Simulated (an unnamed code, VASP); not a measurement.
# Rh in VASP and in the unnamed code

File INCAR:

```
ALGO = Fast
EDIFF = 1E-6
ENCUT = 520
GGA = PE
ISIF = 2
ISMEAR = 0
LASPH = True
LCHARG = False
LREAL = False
LWAVE = False
NBANDS = 14
NELM = 60
PREC = Accurate
SIGMA = 0.15
```

File KPOINTS:

```
k-points
0
Gamma
  26 26 26
```

POSCAR

```
Rh
1.0
    0.0000000000      1.8192171413      1.9628395472
    1.8192171413      0.0000000000      1.9628395472
    1.8192171413      1.8192171413      0.0000000000
Rh
1
Direct
    0.0000000000      0.0000000000      0.0000000000
```

Input for the unnamed code:

```yaml
crystal:
  lattice:
    - [0.0, 1.8192171413, 1.9628395472]
    - [1.8192171413, 0.0, 1.9628395472]
    - [1.8192171413, 1.8192171413, 0.0]
  atoms:
    - { symbol: Rh, position: [0.0, 0.0, 0.0] }
basis:
  ecutwfc: 420
kpoints:
  mp_grid: { grid: [26, 26, 26] }
hamiltonian:
  xc: pbe
scf:
  occupations: { method: gaussian, width: 0.15 }
output:
  forces: true
  stress: true
  eigenvalues: true
```

Change from the starting cell: strain -0.050 along x and y, +0.025 along z, atoms carried along.

Alike in both runs: task single point; functional PBE; k mesh 26 × 26 × 26; occupations gaussian, width 0.15 eV; no spin polarisation.

```csv
,VASP,unnamed code
version,VASP 6.6.1,unnamed code
potentials or method,"VASP PAW PBE potentials, release 64 (Rh_pv)","scalar-relativistic, plane waves, PAW"
plane-wave cutoff (eV),520,420
valence electrons in the cell,15,17
```

The unnamed code gave:

* gap on the k mesh at the Fermi level (eV): none
* pressure (GPa): 25.7
* traceless stress, the component that is largest in VASP (GPa): -15.30

What did VASP give for the same quantities?

gap on the k mesh at the Fermi level (eV): none; pressure (GPa): 25.7; traceless stress, the component that is largest in VASP (GPa): -15.26.

A gap of «none» marks a metal or a gap that the smearing closes. VASP's potentials hold 15 valence electrons a cell and the unnamed code's 17, so a difference there can come from the potentials and not from the codes.

How long it took:

|  | VASP | unnamed code |
| --- | --- | --- |
| wall time | not given | 7.2 s |
| run on | 1 core | 2 threads |
| processor | Intel Xeon 8259CL | Intel Xeon at 2.7 GHz |
| launch command | `mpirun -np 1 vasp_std > vasp.out` | `dft run input.yaml --threads 2 --pin off --max-ram 5120MiB --backend cpu --events-out ev --progress --plain --runs-dir out` |

Each run was timed once on a host shared with other jobs, which can slow it. A time includes anything else that the run computed. The unnamed code was a development build. These times show the scale of the cost.
